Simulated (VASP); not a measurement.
# HC20 in VASP: notebook

Runs on HC20. Level: LDA. Tasks: single point.

All numbers are computed with VASP 6.6.1; they aren't measurements. Logs are shortened: lines on timing, memory, paths and dates and some standing lists are left out, and cuts for length are marked.

**1. The cell of the first run**

The cell holds a slab with vacuum, 42 atoms: a = 7.202 Å, b = 8.468 Å, c = 22.792 Å, α = 90.00°, β = 90.00°, γ = 113.08°.

**2. Single point, LDA**

INCAR

```
PREC     = Accurate       # precision mode
ENCUT    = 520            # plane-wave cutoff, eV
EDIFF    = 1E-6           # SCF threshold, eV
ISMEAR   = 0              # smearing method
SIGMA    = 0.05           # smearing width, eV
LREAL    = Auto         
LASPH    = True           # aspherical terms in the spheres
NELM     = 80             # most SCF steps
ALGO     = Normal         # electronic algorithm
ISIF     = 2              # what is computed and relaxed
LWAVE    = False          # write WAVECAR
LCHARG   = False          # write CHGCAR
LDIPOL   = True         
IDIPOL   = 3            
DIPOL    = 0.5 0.5 0.290
NBANDS   = 108            # bands
LUSENCCL = False
```

KPOINTS

```
regular mesh
0
Gamma
  4 4 1
```

POSCAR

```
HC20
1.0
    7.2015518731      0.0000000000      0.0000000000
   -3.3194130427      7.7907812636      0.0000000000
    0.0000000000      0.0000000000     22.7916832250
C H
40 2
Direct
    0.2501129010      0.1667043003      0.1755026147
    0.2501129010      0.6667043003      0.1755026147
    0.7501129009      0.1667043003      0.1755026147
    0.7501129009      0.6667043003      0.1755026147
    0.2498870990      0.3332956997      0.1755026147
    0.2498870990      0.8332956997      0.1755026147
    0.7498870990      0.3332956997      0.1755026147
    0.7498870990      0.8332956997      0.1755026147
    0.2501129010      0.4167043003      0.2291325538
    0.2501129010      0.9167043003      0.2291325538
    0.7501129009      0.4167043003      0.2291325538
    0.7501129009      0.9167043003      0.2291325538
    0.2498870990      0.0832956997      0.2291325538
    0.2498870991      0.5832956997      0.2291325538
    0.7498870990      0.0832956997      0.2291325538
    0.7498870990      0.5832956997      0.2291325538
    0.2500458055      0.1676520614      0.2827258575
    0.2500458055      0.6676520614      0.2827258575
    0.7500458055      0.1676520614      0.2827258575
    0.7500458055      0.6676520614      0.2827258575
    0.2499541945      0.3323479386      0.2827258575
    0.2499541945      0.8323479386      0.2827258575
    0.7499541945      0.3323479386      0.2827258575
    0.7499541945      0.8323479386      0.2827258575
    0.2500622594      0.4183368654      0.3365410697
    0.2500622594      0.9183368654      0.3365410697
    0.7500622594      0.4183368654      0.3365410697
    0.7500622594      0.9183368654      0.3365410697
    0.2499377406      0.0816631346      0.3365410697
    0.2499377406      0.5816631346      0.3365410697
    0.7499377406      0.0816631346      0.3365410697
    0.7499377406      0.5816631346      0.3365410697
    0.2501903787      0.1771682769      0.3857408485
    0.2501903787      0.6771682769      0.3857408485
    0.7501903787      0.1771682769      0.3857408485
    0.7501903787      0.6771682769      0.3857408485
    0.2498096213      0.3228317231      0.3857408485
    0.2498096213      0.8228317231      0.3857408485
    0.7498096213      0.3228317231      0.3857408485
    0.7498096213      0.8228317231      0.3857408485
    0.9998096213      0.2785497518      0.4476055201
    0.9998096213      0.3671136943      0.4476055201
```

Potentials or basis: VASP PAW LDA potentials, release 64 (C, H).

On the command line:

```console
cat potpaw_LDA.64/C/POTCAR potpaw_LDA.64/H/POTCAR > POTCAR
mpirun -np 1 vasp_std > vasp.out
```

OUTCAR:

```text
PREC = Accurate
   ENCUT = 520
   EDIFF = 1E-6
   ISMEAR = 0
   LREAL = Auto
   LASPH = True
   NELM = 80
   ISIF = 2

 ion  position               nearest neighbor table
   1  0.250  0.167  0.176-   5 1.41  13 1.41
   2  0.250  0.667  0.176-   6 1.41  14 1.41
   3  0.750  0.167  0.176-   7 1.41  15 1.41
   4  0.750  0.667  0.176-   8 1.41  16 1.41
   5  0.250  0.333  0.176-   1 1.41   9 1.41
   6  0.250  0.833  0.176-   2 1.41  10 1.41
   7  0.750  0.333  0.176-   3 1.41  11 1.41
   8  0.750  0.833  0.176-   4 1.41  12 1.41
   9  0.250  0.417  0.229-  14 1.41   5 1.41  21 1.41
  10  0.250  0.917  0.229-  13 1.41   6 1.41  22 1.41
  11  0.750  0.417  0.229-  16 1.41   7 1.41  23 1.41
  12  0.750  0.917  0.229-  15 1.41   8 1.41  24 1.41
  13  0.250  0.083  0.229-  10 1.41   1 1.41  17 1.41
  14  0.250  0.583  0.229-   9 1.41   2 1.41  18 1.41
[... 16 lines left out ...]
  31  0.750  0.082  0.337-  35 1.38  28 1.38  19 1.43
  32  0.750  0.582  0.337-  36 1.38  27 1.38  20 1.43
  33  0.250  0.177  0.386-  37 1.23  29 1.38
  34  0.250  0.677  0.386-  38 1.23  30 1.38
  35  0.750  0.177  0.386-  39 1.23  31 1.38
  36  0.750  0.677  0.386-  40 1.23  32 1.38
  37  0.250  0.323  0.386-  33 1.23  25 1.38
  38  0.250  0.823  0.386-  34 1.23  26 1.38
  39  0.750  0.323  0.386-  35 1.23  27 1.38
  40  0.750  0.823  0.386-  36 1.23  28 1.38
  41  1.000  0.279  0.448-  42 0.75
  42  1.000  0.367  0.448-  41 0.75

  LATTYP: Found a simple monoclinic cell.
 ALAT       =     7.2015518731
 B/A-ratio  =     3.1648294182
 C/A-ratio  =     1.1759212235
 COS(beta)  =    -0.3919737412

  Lattice vectors:

 A1 = (   7.2015518731,   0.0000000000,   0.0000000000)
 A2 = (   0.0000000000,   0.0000000000, -22.7916832250)
 A3 = (  -3.3194130427,   7.7907812636,   0.0000000000)

Analysis of symmetry for initial positions (statically):
=====================================================================
 Subroutine PRICEL returns:
 Original cell was already a primitive cell.

 Routine SETGRP: Setting up the symmetry group for a
 simple monoclinic supercell.

 Subroutine GETGRP returns: Found  1 space group operations
 (whereof  1 operations were pure point group operations)
 out of a pool of  4 trial point group operations.

The static configuration has the point symmetry C_1 .

Analysis of symmetry for dynamics (positions and initial velocities):
=====================================================================
 Subroutine PRICEL returns:
 Original cell was already a primitive cell.

 Routine SETGRP: Setting up the symmetry group for a
 simple monoclinic supercell.

 Subroutine GETGRP returns: Found  1 space group operations
 (whereof  1 operations were pure point group operations)
 out of a pool of  4 trial point group operations.

The dynamic configuration has the point symmetry C_1 .

 Subroutine INISYM returns: Found  1 space group operations
 (whereof  1 operations are pure point group operations),
 and found     1 'primitive' translations

----------------------------------------------------------------------------------------

                                     Primitive cell

  volume of cell :    1278.7437

  direct lattice vectors                    reciprocal lattice vectors
     7.201551873  0.000000000  0.000000000     0.138858960  0.059163545 -0.000000000
    -3.319413043  7.790781264  0.000000000     0.000000000  0.128356832  0.000000000
     0.000000000  0.000000000 22.791683225     0.000000000 -0.000000000  0.043875654

  length of vectors
     7.201551873  8.468457690 22.791683225     0.150937523  0.128356832  0.043875654

  position of ions in fractional coordinates (direct lattice)
     0.250112901  0.166704300  0.175502615
     0.250112901  0.666704300  0.175502615
     0.750112901  0.166704300  0.175502615
     0.750112901  0.666704300  0.175502615
     0.249887099  0.333295700  0.175502615
     0.249887099  0.833295700  0.175502615
[... 34 lines left out ...]
     0.999809621  0.278549752  0.447605520
     0.999809621  0.367113694  0.447605520

  ion indices of the primitive-cell ions
   primitive index   ion index
                 1           1
                 2           2
                 3           3
                 4           4
                 5           5
                 6           6
[... 34 lines left out ...]
                41          41
                42          42

----------------------------------------------------------------------------------------

 KPOINTS: regular mesh

Automatic generation of k-mesh.
 Grid dimensions read from file:
 generate k-points for:    4    4    1

 Generating k-lattice:

  Cartesian coordinates                     Fractional coordinates (reciprocal lattice)
     0.034714740  0.014790886 -0.000000000     0.250000000 -0.000000000  0.000000000
     0.000000000  0.032089208  0.000000000     0.000000000  0.250000000  0.000000000
     0.000000000 -0.000000000  0.043875654     0.000000000  0.000000000  1.000000000

  Length of vectors
     0.037734381  0.032089208  0.043875654

  Shift w.r.t. Gamma in fractional coordinates (k-lattice)
     0.000000000  0.000000000  0.000000000

 Subroutine IBZKPT returns following result:
 ===========================================

 Found     10 irreducible k-points:

 Following reciprocal coordinates:
            Coordinates               Weight
  0.000000  0.000000  0.000000      1.000000
  0.250000  0.000000  0.000000      2.000000
  0.500000  0.000000  0.000000      1.000000
  0.000000  0.250000  0.000000      2.000000
  0.250000  0.250000  0.000000      2.000000
  0.500000  0.250000  0.000000      2.000000
 -0.250000  0.250000  0.000000      2.000000
  0.000000  0.500000  0.000000      1.000000
  0.250000  0.500000  0.000000      2.000000
  0.500000  0.500000  0.000000      1.000000
   k-points           NKPTS =     10   k-points in BZ     NKDIM =     10   number of bands    NBANDS=    108
   number of dos      NEDOS =    301   number of ions     NIONS =     42
   total plane-waves  NPLWV = 622080
   dimension x,y,z NGX =    54 NGY =   64 NGZ =  180
   dimension x,y,z NGXF=   108 NGYF=  128 NGZF=  360
   ions per type =              40   2
   NGX,Y,Z   is equivalent  to a cutoff of  12.47, 12.56, 13.13 a.u.
   NGXF,Y,Z  is equivalent  to a cutoff of  24.93, 25.13, 26.26 a.u.
 SYSTEM =  unknown system
   PREC   = accura    normal or accurate (medium, high low for compatibility)
   ISTART =      0    job   : 0-new  1-cont  2-samecut
   ICHARG =      2    charge: 1-file 2-atom 10-const
   ISPIN  =      1    spin polarized calculation?
   LNONCOLLINEAR =      F non collinear calculations
   LSORBIT =      F    spin-orbit coupling
   LASPH  =      T    aspherical Exc in radial PAW
   ENCUT  =  520.0 eV  38.22 Ry    6.18 a.u.  13.39 15.75 42.38*2*pi/ulx,y,z
   NELM   =     80;   NELMIN=  2; NELMDL= -5     # of ELM steps
   EDIFF  = 0.1E-05   stopping-criterion for ELM
   LREAL  =      T    real-space projection
   EDIFFG = 0.1E-04   stopping-criterion for IOM
   NSW    =      0    number of steps for IOM
[... 5 lines left out ...]
   TEBEG  =    0.0;   TEEND  =   0.0 temperature during run
   PSTRESS=    0.0 pullay stress
   NELECT =     162.0000    total number of electrons
   NUPDOWN=      -1.0000    fix difference up-down
   EMIN   =  10.00;   EMAX   =-10.00  energy-range for DOS
   EFERMI =   0.00;   METHOD = LEGACY
   ISMEAR =     0;   SIGMA  =   0.05  broadening in eV -4-tet -1-fermi 0-gaus
   EFERMI_NEDOS =   21; number of points for ismear=-14 and -15
   IALGO  =     38    algorithm
   IMIX   =      4    mixing-type and parameters
     AMIX     =   0.40;   BMIX     =  1.00
     AMIX_MAG =   1.60;   BMIX_MAG =  1.00
  volume/ion in A,a.u.               =      30.45       205.46
  Fermi-wavevector in a.u.,A,eV,Ry     =   0.822215  1.553761  9.198046  0.676037
  Thomas-Fermi vector in A             =   1.933511
   LORBIT       =      0    0 simple, 1 ext, 2 COOP (PROOUT), +10 PAW based schemes
   GGA     = CA    functional components
   LHFCALC =     F    Hartree Fock is set to
   AEXX    =    0.0000 exact exchange contribution
   IVDW    =     0    specifies the selected vdW correction
   LEPSILON=     F    determine dielectric tensor
   LRPA    =     F    only Hartree local field effects (RPA)
 non-spin polarized calculation
 Gauss-broadening in eV      SIGMA  =   0.05
  energy-cutoff  :      520.00
  volume of cell :     1278.74
 maximum number of plane-waves:     34461
 NGX is ok and might be reduce to    54

 dipolmoment           0.000000      0.000000      0.209219 electrons x Angstroem

 number of electron     162.0000011 magnetization

 dipolmoment           0.000000      0.000000     -0.309370 electrons x Angstroem

 Free energy of the ion-electron system (eV)
  ---------------------------------------------------
  ext. energy  EPLUGINS =         0.00000000
  ---------------------------------------------------
  free energy    TOTEN  =      -369.17611307 eV

  energy without entropy =     -369.16055457  energy(sigma->0) =     -369.16833382

 E-fermi :  -3.3295     XC(G=0):  -3.7730

 val. band max:       -3.3381307978   @ k =   0.5000   0.2500   0.0000
 cond. band min:      -3.3191897684   @ k =  -0.2500   0.2500   0.0000
 fundamental gap:      0.0189410293
 Fermi energy:        -3.3294990736

 k-point     1 :       0.0000    0.0000    0.0000
  band No.  band energies     occupation
      1     -22.1004      2.00000
      2     -21.7709      2.00000
      3     -20.7114      2.00000
      4     -20.5638      2.00000
      5     -20.4345      2.00000
      6     -20.2838      2.00000
[... 85 lines left out ...]
     92      -1.2709      0.00000
     93      -1.0622      0.00000

 k-point     2 :       0.2500    0.0000    0.0000
  band No.  band energies     occupation
      1     -22.0551      2.00000
      2     -21.8222      2.00000
      3     -20.7143      2.00000
      4     -20.6117      2.00000
      5     -20.3860      2.00000
      6     -20.2771      2.00000
[... 853 lines left out ...]
     92      -0.4299      0.00000
     93      -0.4090      0.00000
 [bands above 93 left out]

------------------------ aborting loop because EDIFF is reached ----------------------------------------

 vacuum level on the upper side and lower side of the slab       (xc-potential included)        -0.585         0.386

  FORCE on cell =-STRESS in cart. coord.  units (eV):
  Direction    XX          YY          ZZ          XY          YZ          ZX
  --------------------------------------------------------------------------------------
  -------------------------------------------------------------------------------------
  Total        1.1793778     -4.2574218     -7.7442062      1.4508105      0.7504028      1.2040184
  in kB        1.4776787     -5.3342548     -9.7029543      1.8177652      0.9402027      1.5085517
  external PRESSURE =      -4.5198435 kB  Pullay stress =       0.0000000 kB

 VOLUME and BASIS-vectors are now :
 -----------------------------------------------------------------------------
  energy-cutoff  :      520.00
  volume of cell :     1278.74
      direct lattice vectors                 reciprocal lattice vectors
     7.201551873  0.000000000  0.000000000     0.138858960  0.059163545 -0.000000000
    -3.319413043  7.790781264  0.000000000     0.000000000  0.128356832  0.000000000
     0.000000000  0.000000000 22.791683225     0.000000000 -0.000000000  0.043875654

 POSITION                                       TOTAL-FORCE (eV/Angst)
 -----------------------------------------------------------------------------------
      1.24784      1.29876      4.00000        -2.637614      6.298744      1.113917
     -0.41187      5.19415      4.00000        -2.718928      6.277466      1.131474
      4.84862      1.29876      4.00000        -2.667129      6.272125      1.104013
      3.18891      5.19415      4.00000        -2.687161      6.274219      1.118112
      0.69323      2.59663      4.00000         2.627667     -6.308186      1.129373
     -0.96648      6.49202      4.00000         2.727855     -6.261816      1.112471
[... 34 lines left out ...]
      6.27556      2.17012     10.20168         0.658637     -0.096586      0.492849
      5.98158      2.86010     10.20168         0.256131      0.715974      0.545734
 -----------------------------------------------------------------------------------
    total drift:                                0.000013     -0.000081     -0.043840

  FREE ENERGIE OF THE ION-ELECTRON SYSTEM (eV)
  ---------------------------------------------------
  free  energy   TOTEN  =      -369.1761130681 eV

  energy  without entropy=     -369.1605545714  energy(sigma->0) =     -369.16833382

 vacuum level on the upper side and lower side of the slab         2.272         3.264
```

Wall time 6.1 min (1 × NVIDIA H100 80GB with 1 thread of AMD EPYC 7R13 (Zen 3), shared host); peak memory 2.2 GiB.

What came out:

- Free energy: -369.1761 eV
- Largest force: 6.934 eV/Å
- Band gap on the k mesh: 0.02 eV (least direct gap 0.03 eV)

Forces on the atoms (eV/Å):
```
C   -2.638  6.299  1.114
C   -2.719  6.277  1.131
C   -2.667  6.272  1.104
C   -2.687  6.274  1.118
C    2.628 -6.308  1.129
C    2.728 -6.262  1.112
C    2.666 -6.277  1.099
C    2.681 -6.278  1.124
C   -0.147  0.395 -1.199
C   -0.181  0.391 -1.202
C   -0.151  0.393 -1.169
C   -0.178  0.388 -1.211
C    0.140 -0.384 -1.192
C    0.175 -0.393 -1.197
C    0.177 -0.377 -1.178
C    0.166 -0.397 -1.204
C    0.004 -0.072 -0.018
C   -0.008 -0.011  0.001
C    0.027  0.056 -0.044
C    0.007 -0.016  0.026
C   -0.006  0.018  0.016
C   -0.008 -0.007  0.022
C    0.071 -0.014 -0.051
C   -0.010  0.016  0.034
C   -0.045  0.025  0.045
C   -0.003  0.033  0.020
C    0.003 -0.047  0.095
C   -0.021 -0.049 -0.002
C    0.024  0.144 -0.027
C    0.037 -0.029  0.008
C   -0.009  0.046  0.090
C   -0.041  0.004  0.008
C    0.161 -0.377  0.126
C    0.053 -0.134  0.104
C   -0.466 -0.512 -0.441
C    0.080 -0.172  0.051
C    0.096  0.105 -0.112
C   -0.082  0.115  0.025
C   -0.702  0.064 -0.447
C   -0.072  0.180  0.055
H    0.659 -0.097  0.493
H    0.256  0.716  0.546
```

Levels at points of the mesh, in eV from the valence-band top:
```tsv
k point	band 78	band 79	band 80	band 81	band 82	band 83	band 84	band 85
(0.00, 0.00, 0.00)	-0.91	-0.82	-0.20	0.00	0.05	0.50	0.61	0.67
(0.50, 0.00, 0.00)	-0.97	-0.95	-0.13	-0.10	0.16	0.21	0.73	0.91
(0.00, 0.50, 0.00)	-1.09	-1.08	-1.08	-1.07	0.60	0.64	0.66	0.67
(0.50, 0.50, 0.00)	-1.17	-1.10	-0.79	-0.78	0.48	0.53	0.76	0.79
```

**3. Single point, LDA**

INCAR

```
SYSTEM = HC20
  ALGO = Normal
  DIPOL = 0.5 0.5 0.288
  EDIFF = 1E-7
  ENCUT = 520
  IDIPOL = 3
  ISIF = 2
  ISMEAR = 0
  LASPH = .TRUE.
  LCHARG = .FALSE.
  LDIPOL = .TRUE.
  LREAL = Auto
  LUSENCCL = .FALSE.
  LWAVE = .FALSE.
  NBANDS = 108
  NELM = 80
  PREC = Accurate
  SIGMA = 0.05
```

KPOINTS

```
k-points
0
G
  4 4 1
  0 0 0
```

POSCAR: that of step 2 with these lines changed.

```diff
@@ -48,3 +48,3 @@
     0.7498096213      0.8228317231      0.3857408485
-    0.9998096213      0.2785497518      0.4476055201
-    0.9998096213      0.3671136943      0.4476055201
+    0.9998096213      0.2531023790      0.4195251018
+    0.9998096213      0.3925610672      0.4195251018
```

Potentials or basis: VASP PAW LDA potentials, release 64 (C, H).

On the command line:

```console
cat potpaw_LDA.64/C/POTCAR potpaw_LDA.64/H/POTCAR > POTCAR
mpirun -np 1 vasp_std > vasp.out
```

It took 6.2 min on 1 × NVIDIA H100 80GB with 1 thread of AMD EPYC 7R13 (Zen 3), shared host; peak memory 2.3 GiB.

The run converged. Its results:

| Quantity | Value |
| --- | --- |
| Free energy | -367.4982 eV |
| Largest force | 7.038 eV/Å |
| Band gap on the k mesh | 0.05 eV (least direct gap 0.12 eV) |

Forces on the atoms (eV/Å):
```
C   -2.648  6.352  1.093
C   -2.763  6.296  1.113
C   -2.768  6.384  1.056
C   -2.633  6.394  1.169
C    2.612 -6.316  1.108
C    2.779 -6.295  1.112
C    2.730 -6.387  1.033
C    2.655 -6.376  1.158
C   -0.119  0.394 -1.235
C   -0.158  0.359 -1.181
C   -0.134  0.338 -1.099
C   -0.189  0.352 -1.213
C    0.113 -0.335 -1.114
C    0.190 -0.393 -1.140
C    0.162 -0.322 -1.087
C    0.091 -0.399 -1.226
C   -0.032 -0.193 -0.182
C   -0.015 -0.055 -0.068
C    0.099  0.114 -0.274
C    0.026 -0.033  0.043
C    0.020  0.234  0.091
C   -0.039 -0.015 -0.027
C    0.154 -0.037 -0.224
C    0.009  0.053  0.036
C    0.264  0.269 -0.771
C    0.096  0.001  0.041
C   -0.132 -0.052 -0.085
C   -0.027 -0.056  0.019
C    0.097  0.370 -0.061
C    0.163 -0.212 -0.115
C   -0.294  0.005 -0.086
C   -0.077 -0.027  0.010
C    0.914 -2.138  0.295
C    0.001 -0.656  0.320
C    0.701 -2.758  0.012
C    0.111 -0.313  0.141
C   -1.888  1.119  0.656
C   -0.250  0.455  0.129
C   -1.188  2.193 -0.016
C   -0.118  0.317  0.128
H    0.111  2.918 -0.011
H    1.376 -1.551  0.450
```

Levels at points of the mesh, in eV from the valence-band top:
| k point | band 78 | band 79 | band 80 | band 81 | band 82 | band 83 | band 84 | band 85 |
| --- | --- | --- | --- | --- | --- | --- | --- | --- |
| (0.00, 0.00, 0.00) | -0.86 | -0.73 | -0.27 | 0.00 | 0.16 | 0.33 | 0.58 | 0.64 |
| (0.50, 0.00, 0.00) | -0.95 | -0.55 | -0.25 | -0.05 | 0.07 | 0.32 | 0.53 | 1.02 |
| (0.00, 0.50, 0.00) | -1.09 | -1.08 | -1.06 | -0.27 | 0.31 | 0.63 | 0.67 | 0.77 |
| (0.50, 0.50, 0.00) | -1.16 | -0.81 | -0.80 | -0.22 | 0.23 | 0.56 | 0.71 | 0.84 |
